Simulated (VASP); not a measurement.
Write the native input for VASP 6.6.1 that does the following.

- Task: single point
- Functional: PBEsol
- Potentials or basis: VASP PAW PBE potentials, release 64 (H, Br)
- Cutoff: 520 eV
- k mesh: 6 × 6 × 8
- Occupations: gaussian, width 0.02 eV
- Spin: no spin polarisation
- Dipole correction: no
- Further INCAR settings: ALGO = Normal; EDIFF = 1e-06; NBANDS = 16

The structure of HBr lies in POSCAR:

```
HBr
1.0
    5.2825354471      0.0000000000      0.0000000000
    0.0000000000      5.2825354471      0.0000000000
    0.0000000000      0.0000000000      3.3443383765
H Br
2 2
Direct
    0.0000000000      0.0000000000      0.0000000000
    0.5000000000      0.5000000000      0.5000000000
    0.0000000000      0.0000000000      0.5000000000
    0.5000000000      0.5000000000      0.0000000000
```

One way to write it, as run:

INCAR

```
ALGO = Normal
EDIFF = 1E-6
ENCUT = 520
GGA = PS
ISIF = 2
ISMEAR = 0
LASPH = T
LCHARG = F
LREAL = F
LWAVE = F
NBANDS = 16
NELM = 100
PREC = Accurate
SIGMA = 0.02
```

KPOINTS

```
k-points
0
Gamma
  6 6 8
```

Potentials or basis: VASP PAW PBE potentials, release 64 (H, Br).

The run is started by

```console
$ cat potpaw_PBE.64/H/POTCAR potpaw_PBE.64/Br/POTCAR > POTCAR
$ mpirun -np 1 vasp_std > vasp.out
```

It gave:

| Property | Result |
| --- | --- |
| Pressure | 0.1 GPa |
| Band gap on the k mesh | 1.28 eV |

Caveat: the PAW data sets were made with another functional, which shifts forces and pressure a little.

It took 24 s on 1 thread of Intel(R) Xeon(R) 6975P-C (Granite Rapids) (shared host), peak memory 0.23 GiB.
